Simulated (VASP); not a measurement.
A run of VASP 6.6.1:

File INCAR:

```
SYSTEM = CmP
ALGO = Normal ; EDIFF = 1E-7
EDIFFG = -0.01 ; ENCUT = 600
GGA = PE ; IBRION = 2
ISIF = 4 ; ISMEAR = 0
ISPIN = 2 ; LASPH = .True.
LCHARG = .False. ; LDAU = .True.
LDAUJ = 0 0 ; LDAUL = 3 -1
LDAUPRINT = 1 ; LDAUTYPE = 2
LDAUU = 4 0 ; LMAXMIX = 6
LORBIT = 11 ; LREAL = .False.
LWAVE = .False. ; MAGMOM = 7.52 7.52 0 0
NELM = 150 ; NSW = 60
PREC = Accurate ; SIGMA = 0.05
```

File KPOINTS:

```
k-points
0
Gamma
  8 8 4
  0 0 0
```

File POSCAR:

```
CmP
1.0
    4.0582657878     -0.0000000001      0.0000000000
   -2.0291328938      3.5145612676      0.0000000000
    0.0000000000      0.0000000000      7.1101134220
Cm P
2 2
Direct
    0.0000000000      0.0000000000      0.0000000000
    0.0000000000      0.0000000000      0.5000000000
    0.3333333333      0.6666666667      0.2500000000
    0.6666666667      0.3333333333      0.7500000000
```

Potentials or basis: VASP PAW PBE potentials, release 64 (Cm, P).

Run with:

```console
$ cat potpaw_PBE.64/Cm/POTCAR potpaw_PBE.64/P/POTCAR > POTCAR
$ mpirun -np 1 vasp_std > vasp.out
```

Hardware: 1 thread of Intel(R) Xeon(R) Platinum 8488C (Sapphire Rapids), on a shared host.

How long does it take, and how much memory?

It took 8.7 min on 1 thread of Intel(R) Xeon(R) Platinum 8488C (Sapphire Rapids), on a shared host, peak memory 0.43 GiB. Counts: scf iterations 27, k points 30, ion steps 2.
